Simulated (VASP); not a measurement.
# ZrN (Fm-3m) in VASP: a series of runs

Runs on ZrN. Level: LDA. Tasks: single point.

Everything below comes from runs of VASP 6.6.1. Logs are shortened: lines on timing, memory, paths and dates and some standing lists are left out, and cuts for length are marked.

**1. The cell of the first run**

The structure is cubic, space group Fm-3m (No. 225). Conventional cell: a = 4.585 Å, b = 4.585 Å, c = 4.585 Å, α = 90.00°, β = 90.00°, γ = 90.00°. Within 3.0 Å of Zr (site symmetry m-3m) lie 6 N at 2.29 Å. N (site symmetry m-3m) has 6 Zr at 2.29 Å within 3.0 Å.

**2. Single point, LDA, collinear spin (12.05 Å³/atom)**

Input file INCAR:

```
SYSTEM = ZrN
ALGO     = Normal         ! electronic algorithm
EDIFF    = 1E-6           ! SCF threshold, eV
ENCUT    = 600            ! plane-wave cutoff, eV
GGA_COMPAT= .False.      
ISIF     = 2              ! what is computed and relaxed
ISMEAR   = 0              ! smearing method
ISPIN    = 2              ! spin polarisation
LASPH    = .True.         ! aspherical terms in the spheres
LCHARG   = .True.         ! write CHGCAR
LELF     = .True.         ! ELF
LMAXMIX  = 4              ! l up to which the mixer works
LORBIT   = 11             ! projections on sites
LREAL    = .False.        ! projectors in reciprocal space
LVHAR    = .True.       
LWAVE    = .False.        ! write WAVECAR
MAGMOM   = 0.125 0        ! initial moments
NBANDS   = 20             ! bands
NELM     = 200            ! most SCF steps
NUPDOWN  = 0.125          ! fixed moment
PREC     = Accurate       ! precision mode
SIGMA    = 0.15           ! smearing width, eV
```

Input file KPOINTS:

```
k-points
0
Gamma
  18 18 18
  0 0 0
```

Input file POSCAR:

```
ZrN
1.0
    0.0000000000      2.2923501359      2.2923501359
    2.2923501359      0.0000000000      2.2923501359
    2.2923501359      2.2923501359      0.0000000000
Zr N
1 1
Direct
    0.0000000000      0.0000000000      0.0000000000
    0.5000000000      0.5000000000      0.5000000000
```

Potentials or basis: VASP PAW LDA potentials, release 64 (Zr_sv, N).

Command:

```sh
$ cat potpaw_LDA.64/Zr_sv/POTCAR potpaw_LDA.64/N/POTCAR > POTCAR
$ mpirun -np 1 vasp_std > vasp.out
```

OUTCAR:

```text
SYSTEM = ZrN
   EDIFF = 1E-6
   ENCUT = 600
   ISIF = 2
   ISMEAR = 0
   ISPIN = 2
   LASPH = .True.
   LORBIT = 11
   LREAL = .False.
   NELM = 200
   NUPDOWN = 0.125
   PREC = Accurate

 ion  position               nearest neighbor table
   1  0.000  0.000  0.000-   2 2.29   2 2.29   2 2.29   2 2.29   2 2.29   2 2.29
   2  0.500  0.500  0.500-   1 2.29   1 2.29   1 2.29   1 2.29   1 2.29   1 2.29

  LATTYP: Found a face centered cubic cell.
 ALAT       =     4.5847002718

  Lattice vectors:

 A1 = (   0.0000000000,   2.2923501359,   2.2923501359)
 A2 = (   2.2923501359,   0.0000000000,   2.2923501359)
 A3 = (   2.2923501359,   2.2923501359,   0.0000000000)

Analysis of symmetry for initial positions (statically):
=====================================================================
 Subroutine PRICEL returns:
 Original cell was already a primitive cell.

 Routine SETGRP: Setting up the symmetry group for a
 face centered cubic supercell.

 Subroutine GETGRP returns: Found 48 space group operations
 (whereof 48 operations were pure point group operations)
 out of a pool of 48 trial point group operations.

The static configuration has the point symmetry O_h .

Analysis of symmetry for dynamics (positions and initial velocities):
=====================================================================
 Subroutine PRICEL returns:
 Original cell was already a primitive cell.

 Routine SETGRP: Setting up the symmetry group for a
 face centered cubic supercell.

 Subroutine GETGRP returns: Found 48 space group operations
 (whereof 48 operations were pure point group operations)
 out of a pool of 48 trial point group operations.

The dynamic configuration has the point symmetry O_h .

Analysis of structural, dynamic, and magnetic symmetry:
=====================================================================
 Subroutine PRICEL returns:
 Original cell was already a primitive cell.

 Routine SETGRP: Setting up the symmetry group for a
 face centered cubic supercell.

 Subroutine GETGRP returns: Found 48 space group operations
 (whereof 48 operations were pure point group operations)
 out of a pool of 48 trial point group operations.

The overall configuration has the point symmetry O_h .

 Subroutine INISYM returns: Found 48 space group operations
 (whereof 48 operations are pure point group operations),
 and found     1 'primitive' translations

[... 116 lines left out ...]
  Fermi-wavevector in a.u.,A,eV,Ry     =   1.457472  2.754223 28.901826  2.124224
  Thomas-Fermi vector in A             =   2.574269
   LORBIT       =     11    0 simple, 1 ext, 2 COOP (PROOUT), +10 PAW based schemes
   GGA     = CA    functional components
   LHFCALC =     F    Hartree Fock is set to
   AEXX    =    0.0000 exact exchange contribution
   IVDW    =     0    specifies the selected vdW correction
   LEPSILON=     F    determine dielectric tensor
   LRPA    =     F    only Hartree local field effects (RPA)
 spin polarized calculation
 Gauss-broadening in eV      SIGMA  =   0.15
  energy-cutoff  :      600.00
  volume of cell :       24.09
 maximum number of plane-waves:       825
 NGX is ok and might be reduce to    28

 number of electron      17.0000000 magnetization       0.1250000

 Free energy of the ion-electron system (eV)
  ---------------------------------------------------
  ext. energy  EPLUGINS =         0.00000000
  ---------------------------------------------------
  free energy    TOTEN  =       -22.38685411 eV

  energy without entropy =      -22.37911672  energy(sigma->0) =      -22.38298542

 E-fermi :  11.5798     XC(G=0): -12.7810

 val. band max:       11.8650701305   @ k =   0.3333   0.1111   0.0556
 cond. band min:      11.6087720101   @ k =   0.0556   0.0556   0.0000
 fundamental gap:     -0.2562981204
 Fermi energy:        11.8724101059

 spin component 1

 k-point     1 :       0.0000    0.0000    0.0000
  band No.  band energies     occupation
      1     -37.5542      1.00000
      2     -15.3227      1.00000
      3     -15.3227      1.00000
      4     -15.3227      1.00000
      5      -4.3142      1.00000
      6       9.0870      1.00000
[... 541 lines left out ...]
     19      35.2216      0.00000
     20      36.2519      0.00000

 [... further k-points ...]

 spin component 2

 k-point     1 :       0.0000    0.0000    0.0000
  band No.  band energies     occupation
      1     -37.5148      1.00000
      2     -15.2783      1.00000
      3     -15.2783      1.00000
      4     -15.2783      1.00000
      5      -4.2756      1.00000
      6       9.1233      1.00000
[... 541 lines left out ...]
     19      35.2664      0.00000
     20      36.2997      0.00000

 [... further k-points ...]

------------------------ aborting loop because EDIFF is reached ----------------------------------------

  FORCE on cell =-STRESS in cart. coord.  units (eV):
  Direction    XX          YY          ZZ          XY          YZ          ZX
  --------------------------------------------------------------------------------------
  -------------------------------------------------------------------------------------
  Total       -1.4379319     -1.4379319     -1.4379319      0.0000000      0.0000000      0.0000000
  in kB      -95.6260097    -95.6260097    -95.6260097      0.0000000      0.0000000      0.0000000
  external PRESSURE =     -95.6260097 kB  Pullay stress =       0.0000000 kB

 VOLUME and BASIS-vectors are now :
 -----------------------------------------------------------------------------
  energy-cutoff  :      600.00
  volume of cell :       24.09
      direct lattice vectors                 reciprocal lattice vectors
     0.000000000  2.292350136  2.292350136    -0.218116767  0.218116767  0.218116767
     2.292350136  0.000000000  2.292350136     0.218116767 -0.218116767  0.218116767
     2.292350136  2.292350136  0.000000000     0.218116767  0.218116767 -0.218116767

 POSITION                                       TOTAL-FORCE (eV/Angst)
 -----------------------------------------------------------------------------------
      0.00000      0.00000      0.00000        -0.000000      0.000000     -0.000000
      2.29235      2.29235      2.29235         0.000000     -0.000000      0.000000
 -----------------------------------------------------------------------------------
    total drift:                                0.000000      0.000000      0.000000

  FREE ENERGIE OF THE ION-ELECTRON SYSTEM (eV)
  ---------------------------------------------------
  free  energy   TOTEN  =       -22.3868541103 eV

  energy  without entropy=      -22.3791167212  energy(sigma->0) =      -22.38298542

 total charge

# of ion       s       p       d       tot
------------------------------------------
    1        2.164   6.032   1.690   9.885
    2        1.225   2.445   0.000   3.670
--------------------------------------------------
tot          3.389   8.477   1.690  13.555

 magnetization (x)

# of ion       s       p       d       tot
------------------------------------------
    1        0.001   0.000   0.069   0.070
    2        0.000   0.014   0.000   0.015
--------------------------------------------------
tot          0.001   0.015   0.069   0.085
```

stdout:

```text
POSCAR found type information on POSCAR ZrN
 POSCAR found :  2 types and       2 ions
 scaLAPACK will be used
 LDA part: xc-table for (Slater(with rela. corr.)+CA(PZ))
 , standard interpolation
 POSCAR, INCAR and KPOINTS ok, starting setup
 FFT: planning ... GRIDC
 FFT: planning ... GRID_SOFT
 FFT: planning ... GRID
 WAVECAR not read
 entering main loop
```

Wall time 5 min (1 thread of Oxide Virtual Turin-like, shared host); peak memory 0.24 GiB.

What came out:

* Free energy: -22.3869 eV
* Pressure: -9.6 GPa
* Net moment: 0.12 μB per cell
* Site moments: Zr +0.07; N +0.01 μB
* Valence electrons inside the program's atomic spheres: Zr 9.88; N 3.67

Caveat: the cell stands under tension; the total moment is fixed, so each spin has its own Fermi level and the state may be an excited one.

**3. Single point, LDA, collinear spin (12.05 Å³/atom)**

Input file INCAR:

```
ALGO     = Normal         # electronic algorithm
EDIFF    = 1E-6           # SCF threshold, eV
ENCUT    = 600            # plane-wave cutoff, eV
GGA      = CA             # functional
GGA_COMPAT= False        
ISIF     = 2              # what is computed and relaxed
ISMEAR   = 0              # smearing method
ISPIN    = 2              # spin polarisation
LASPH    = True           # aspherical terms in the spheres
LCHARG   = True           # write CHGCAR
LELF     = True           # ELF
LMAXMIX  = 4              # l up to which the mixer works
LORBIT   = 11             # projections on sites
LREAL    = False          # projectors in reciprocal space
LVHAR    = True         
LWAVE    = False          # write WAVECAR
MAGMOM   = 0.875 0        # initial moments
NBANDS   = 20             # bands
NELM     = 200            # most SCF steps
NUPDOWN  = 0.875          # fixed moment
PREC     = Accurate       # precision mode
SIGMA    = 0.15           # smearing width, eV
```

Input file KPOINTS:

```
k-points
0
Gamma
  18 18 18
```

POSCAR is that of step 2.

Potentials or basis: VASP PAW LDA potentials, release 64 (Zr_sv, N).

Command:

```sh
$ cat potpaw_LDA.64/Zr_sv/POTCAR potpaw_LDA.64/N/POTCAR > POTCAR
$ mpirun -np 1 vasp_std > vasp.out
```

Run time: 5.6 min. Hardware: 1 thread of Oxide Virtual Turin-like, shared host; peak memory 0.25 GiB.

Results (log left out):

```
Free energy                                           : -21.8605 eV
Pressure                                              : -4.9 GPa
Net moment                                            : 0.88 μB per cell
Site moments                                          : Zr +0.48; N +0.11 μB
Valence electrons inside the program's atomic spheres : Zr 9.90; N 3.67
```

Caveat: the cell stands under tension; the total moment is fixed, so each spin has its own Fermi level and the state may be an excited one.
